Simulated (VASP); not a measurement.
# TePbS4 (F-43m) in VASP: single point with PBE

Aim: the single point of TePbS4 with PBE.

All numbers are computed with VASP 6.6.1; they aren't measurements. Logs are shortened: lines on timing, memory, paths and dates and some standing lists are left out, and cuts for length are marked.

## 1. The cell of the first run

The structure is cubic, space group F-43m (No. 216). The conventional cell has a = 8.048 Å, b = 8.048 Å, c = 8.048 Å, α = 90.00°, β = 90.00°, γ = 90.00°. Te (site symmetry -43m) has 12 S at 3.38 Å and 4 Pb at 3.48 Å within 4.4 Å. Pb (site symmetry -43m) has 12 S at 3.31 Å and 4 Te at 3.48 Å within 4.4 Å. Within 3.4 Å of S (site symmetry 3m) lie 6 S at 2.52 to 3.17 Å and 3 Pb at 3.31 Å and 3 Te at 3.38 Å.

The cell was generated, and may not be a known phase.

## 2. Single point, PBE

Input file INCAR:

```
SYSTEM = TePbS4
PREC = Accurate
ENCUT = 500
EDIFF = 1E-6
ISMEAR = 0
SIGMA = 0.15
LREAL = .FALSE.
LASPH = .TRUE.
NELM = 120
ALGO = Normal
ISIF = 2
LWAVE = .FALSE.
LCHARG = .FALSE.
GGA = PE
NBANDS = 31
GGA_COMPAT = .FALSE.
```

Input file KPOINTS:

```
Automatic mesh
0
G
  3 3 3
  0 0 0
```

Input file POSCAR:

```
TePbS4
1.0
    0.0000000000      4.0238393068      4.0238393068
    4.0238393068      0.0000000000      4.0238393068
    4.0238393068      4.0238393068      0.0000000000
Te Pb S
1 1 4
Direct
    0.5000000000      0.5000000000      0.5000000000
    0.2500000000      0.2500000000      0.2500000000
    0.8891474426      0.8891474426      0.8891474426
    0.8891474426      0.8891474426      0.3325576721
    0.8891474426      0.3325576721      0.8891474426
    0.3325576721      0.8891474426      0.8891474426
```

Potentials or basis: VASP PAW PBE potentials, release 64 (Te, Pb_d, S).

The run is started by

```console
cat potpaw_PBE.64/Te/POTCAR potpaw_PBE.64/Pb_d/POTCAR potpaw_PBE.64/S/POTCAR > POTCAR
mpirun -np 1 vasp_std > vasp.out
```

OUTCAR:

```text
SYSTEM = TePbS4
   PREC = Accurate
   ENCUT = 500
   EDIFF = 1E-6
   ISMEAR = 0
   LREAL = .FALSE.
   LASPH = .TRUE.
   NELM = 120
   ISIF = 2
   GGA = PE

 ion  position               nearest neighbor table
   1  0.500  0.500  0.500-   2 3.48   2 3.48   2 3.48   2 3.48
   2  0.250  0.250  0.250-   4 3.31   5 3.31   4 3.31   6 3.31   5 3.31   6 3.31   3 3.31   3 3.31
                             3 3.31   4 3.31   5 3.31   6 3.31   1 3.48   1 3.48   1 3.48   1 3.48
   3  0.889  0.889  0.889-   4 2.52   5 2.52   6 2.52   2 3.31   2 3.31   2 3.31
   4  0.889  0.889  0.333-   3 2.52   5 2.52   6 2.52   2 3.31   2 3.31   2 3.31
   5  0.889  0.333  0.889-   3 2.52   4 2.52   6 2.52   2 3.31   2 3.31   2 3.31
   6  0.333  0.889  0.889-   3 2.52   4 2.52   5 2.52   2 3.31   2 3.31   2 3.31

  LATTYP: Found a face centered cubic cell.
 ALAT       =     8.0476786136

  Lattice vectors:

 A1 = (   0.0000000000,   4.0238393068,   4.0238393068)
 A2 = (   4.0238393068,   0.0000000000,   4.0238393068)
 A3 = (   4.0238393068,   4.0238393068,   0.0000000000)

Analysis of symmetry for initial positions (statically):
=====================================================================
 Subroutine PRICEL returns:
 Original cell was already a primitive cell.

 Routine SETGRP: Setting up the symmetry group for a
 face centered cubic supercell.

 Subroutine GETGRP returns: Found 24 space group operations
 (whereof 24 operations were pure point group operations)
 out of a pool of 48 trial point group operations.

The static configuration has the point symmetry T_d .

Analysis of symmetry for dynamics (positions and initial velocities):
=====================================================================
 Subroutine PRICEL returns:
 Original cell was already a primitive cell.

 Routine SETGRP: Setting up the symmetry group for a
 face centered cubic supercell.

 Subroutine GETGRP returns: Found 24 space group operations
 (whereof 24 operations were pure point group operations)
 out of a pool of 48 trial point group operations.

The dynamic configuration has the point symmetry T_d .

 Subroutine INISYM returns: Found 24 space group operations
 (whereof 24 operations are pure point group operations),
 and found     1 'primitive' translations

----------------------------------------------------------------------------------------

                                     Primitive cell

  volume of cell :     130.3022

  direct lattice vectors                    reciprocal lattice vectors
     0.000000000  4.023839307  4.023839307    -0.124259435  0.124259435  0.124259435
     4.023839307  0.000000000  4.023839307     0.124259435 -0.124259435  0.124259435
     4.023839307  4.023839307  0.000000000     0.124259435  0.124259435 -0.124259435

  length of vectors
     5.690568120  5.690568120  5.690568120     0.215223655  0.215223655  0.215223655

  position of ions in fractional coordinates (direct lattice)
     0.500000000  0.500000000  0.500000000
     0.250000000  0.250000000  0.250000000
     0.889147443  0.889147443  0.889147443
     0.889147443  0.889147443  0.332557672
     0.889147443  0.332557672  0.889147443
     0.332557672  0.889147443  0.889147443

  ion indices of the primitive-cell ions
   primitive index   ion index
                 1           1
                 2           2
                 3           3
                 4           4
                 5           5
                 6           6

----------------------------------------------------------------------------------------

 KPOINTS: Automatic mesh

Automatic generation of k-mesh.
 Grid dimensions read from file:
 generate k-points for:    3    3    3

 Generating k-lattice:

  Cartesian coordinates                     Fractional coordinates (reciprocal lattice)
    -0.041419812  0.041419812  0.041419812     0.333333333  0.000000000  0.000000000
     0.041419812 -0.041419812  0.041419812     0.000000000  0.333333333  0.000000000
     0.041419812  0.041419812 -0.041419812     0.000000000  0.000000000  0.333333333

  Length of vectors
     0.071741218  0.071741218  0.071741218

  Shift w.r.t. Gamma in fractional coordinates (k-lattice)
     0.000000000  0.000000000  0.000000000

 Subroutine IBZKPT returns following result:
 ===========================================

 Found      4 irreducible k-points:

 Following reciprocal coordinates:
            Coordinates               Weight
  0.000000  0.000000  0.000000      1.000000
  0.333333  0.000000  0.000000      8.000000
  0.333333  0.333333  0.000000      6.000000
 -0.333333  0.333333  0.000000     12.000000
   k-points           NKPTS =      4   k-points in BZ     NKDIM =      4   number of bands    NBANDS=     31
   number of dos      NEDOS =    301   number of ions     NIONS =      6
   total plane-waves  NPLWV =  74088
   dimension x,y,z NGX =    42 NGY =   42 NGZ =   42
   dimension x,y,z NGXF=    84 NGYF=   84 NGZF=   84
   ions per type =               1   1   4
   NGX,Y,Z   is equivalent  to a cutoff of  12.27, 12.27, 12.27 a.u.
   NGXF,Y,Z  is equivalent  to a cutoff of  24.54, 24.54, 24.54 a.u.
 SYSTEM =  TePbS4
   PREC   = accura    normal or accurate (medium, high low for compatibility)
   ISTART =      0    job   : 0-new  1-cont  2-samecut
   ICHARG =      2    charge: 1-file 2-atom 10-const
   ISPIN  =      1    spin polarized calculation?
   LNONCOLLINEAR =      F non collinear calculations
   LSORBIT =      F    spin-orbit coupling
   LASPH  =      T    aspherical Exc in radial PAW
   ENCUT  =  500.0 eV  36.75 Ry    6.06 a.u.  10.38 10.38 10.38*2*pi/ulx,y,z
   NELM   =    120;   NELMIN=  2; NELMDL= -5     # of ELM steps
   EDIFF  = 0.1E-05   stopping-criterion for ELM
   LREAL  =      F    real-space projection
   EDIFFG = 0.1E-04   stopping-criterion for IOM
   NSW    =      0    number of steps for IOM
   IBRION =     -1    ionic relax: 0-MD 1-quasi-New 2-CG
   NFREE  =      0    steps in history (QN), initial steepest desc. (CG)
   ISIF   =      2    stress and relaxation
   ISYM   =      2    0-nonsym 1-usesym 2-fastsym
   POTIM  = 0.5000    time-step for ionic-motion
   TEBEG  =    0.0;   TEEND  =   0.0 temperature during run
   PSTRESS=    0.0 pullay stress
   NELECT =      44.0000    total number of electrons
   NUPDOWN=      -1.0000    fix difference up-down
   EMIN   =  10.00;   EMAX   =-10.00  energy-range for DOS
   EFERMI =   0.00;   METHOD = LEGACY
   ISMEAR =     0;   SIGMA  =   0.15  broadening in eV -4-tet -1-fermi 0-gaus
   EFERMI_NEDOS =   21; number of points for ismear=-14 and -15
   IALGO  =     38    algorithm
   IMIX   =      4    mixing-type and parameters
     AMIX     =   0.40;   BMIX     =  1.00
     AMIX_MAG =   1.60;   BMIX_MAG =  1.00
  volume/ion in A,a.u.               =      21.72       146.55
  Fermi-wavevector in a.u.,A,eV,Ry     =   1.140009  2.154305 17.682423  1.299621
  Thomas-Fermi vector in A             =   2.276712
   LORBIT       =      0    0 simple, 1 ext, 2 COOP (PROOUT), +10 PAW based schemes
   GGA     = PE    functional components
   LHFCALC =     F    Hartree Fock is set to
   AEXX    =    0.0000 exact exchange contribution
   IVDW    =     0    specifies the selected vdW correction
   LEPSILON=     F    determine dielectric tensor
   LRPA    =     F    only Hartree local field effects (RPA)
 non-spin polarized calculation
 Gauss-broadening in eV      SIGMA  =   0.15
  energy-cutoff  :      500.00
  volume of cell :      130.30
 maximum number of plane-waves:      3315
 NGX is ok and might be reduce to    42

 number of electron      44.0000000 magnetization

 Free energy of the ion-electron system (eV)
  ---------------------------------------------------
  ext. energy  EPLUGINS =         0.00000000
  ---------------------------------------------------
  free energy    TOTEN  =       -18.92699550 eV

  energy without entropy =      -18.85396797  energy(sigma->0) =      -18.89048173

 E-fermi :   6.5134     XC(G=0): -10.3195

 val. band max:        6.5037953342   @ k =   0.3333   0.3333   0.0000
 cond. band min:       6.6277278281   @ k =  -0.3333   0.3333   0.0000
 fundamental gap:      0.1239324939
 Fermi energy:         6.5133666527

 k-point     1 :       0.0000    0.0000    0.0000
  band No.  band energies     occupation
      1     -10.3914      2.00000
      2     -10.3914      2.00000
      3     -10.3914      2.00000
      4     -10.3731      2.00000
      5     -10.3731      2.00000
      6      -9.1920      2.00000
[... 23 lines left out ...]
     30      13.1748      0.00000
     31      14.1118      0.00000

 k-point     2 :       0.3333    0.0000    0.0000
  band No.  band energies     occupation
      1     -10.4037      2.00000
      2     -10.3886      2.00000
      3     -10.3886      2.00000
      4     -10.3740      2.00000
      5     -10.3740      2.00000
      6      -8.8709      2.00000
[... 23 lines left out ...]
     30      13.8200      0.00000
     31      14.4477      0.00000

 k-point     3 :       0.3333    0.3333    0.0000
  band No.  band energies     occupation
      1     -10.4092      2.00000
      2     -10.3849      2.00000
      3     -10.3849      2.00000
      4     -10.3804      2.00000
      5     -10.3714      2.00000
      6      -8.7704      2.00000
[... 23 lines left out ...]
     30      13.3399      0.00000
     31      14.5785      0.00000

 k-point     4 :      -0.3333    0.3333    0.0000
  band No.  band energies     occupation
      1     -10.4084      2.00000
      2     -10.3888      2.00000
      3     -10.3846      2.00000
      4     -10.3785      2.00000
      5     -10.3739      2.00000
      6      -8.6171      2.00000
[... 23 lines left out ...]
     30      13.4930      0.00000
     31      13.8781      0.00000

------------------------ aborting loop because EDIFF is reached ----------------------------------------

  FORCE on cell =-STRESS in cart. coord.  units (eV):
  Direction    XX          YY          ZZ          XY          YZ          ZX
  --------------------------------------------------------------------------------------
  -------------------------------------------------------------------------------------
  Total       -0.6273101     -0.6273101     -0.6273101     -0.0000000     -0.0000000      0.0000000
  in kB       -7.7133137     -7.7133137     -7.7133137     -0.0000000     -0.0000000      0.0000000
  external PRESSURE =      -7.7133137 kB  Pullay stress =       0.0000000 kB

 VOLUME and BASIS-vectors are now :
 -----------------------------------------------------------------------------
  energy-cutoff  :      500.00
  volume of cell :      130.30
      direct lattice vectors                 reciprocal lattice vectors
     0.000000000  4.023839307  4.023839307    -0.124259435  0.124259435  0.124259435
     4.023839307  0.000000000  4.023839307     0.124259435 -0.124259435  0.124259435
     4.023839307  4.023839307  0.000000000     0.124259435  0.124259435 -0.124259435

 POSITION                                       TOTAL-FORCE (eV/Angst)
 -----------------------------------------------------------------------------------
      4.02384      4.02384      4.02384        -0.000000     -0.000000     -0.000000
      2.01192      2.01192      2.01192        -0.000000     -0.000000      0.000000
      7.15557      7.15557      7.15557        -0.008502     -0.008502     -0.008502
      4.91595      4.91595      7.15557         0.008502      0.008502     -0.008502
      4.91595      7.15557      4.91595         0.008502     -0.008502      0.008502
      7.15557      4.91595      4.91595        -0.008502      0.008502      0.008502
 -----------------------------------------------------------------------------------
    total drift:                                0.000000      0.000000      0.000000

  FREE ENERGIE OF THE ION-ELECTRON SYSTEM (eV)
  ---------------------------------------------------
  free  energy   TOTEN  =       -18.9269954975 eV

  energy  without entropy=      -18.8539679711  energy(sigma->0) =      -18.89048173
```

Run time: 28 s. Hardware: 1 thread of Intel Xeon 8481C, shared host; peak memory 0.25 GiB.

What came out:

* Free energy: -18.9270 eV
* Pressure: -0.8 GPa
* Largest force: 0.015 eV/Å
* Band gap on the k mesh: zero (bands 22 and 23 overlap by 0.89 eV)

Forces in eV/Å, atoms in the order of the input:
```
Te   0.000  0.000  0.000
Pb   0.000  0.000  0.000
S   -0.009 -0.009 -0.009
S    0.009  0.009 -0.009
S    0.009 -0.009  0.009
S   -0.009  0.009  0.009
```

Caveat: the k points lie up to 0.45 Å⁻¹ apart, too coarse for converged energies and pressures of a metal; spin-orbit coupling is left out, which moves the levels of the heavy elements.

The gap in the log of VASP goes by the Fermi energy; the results here count the filled bands.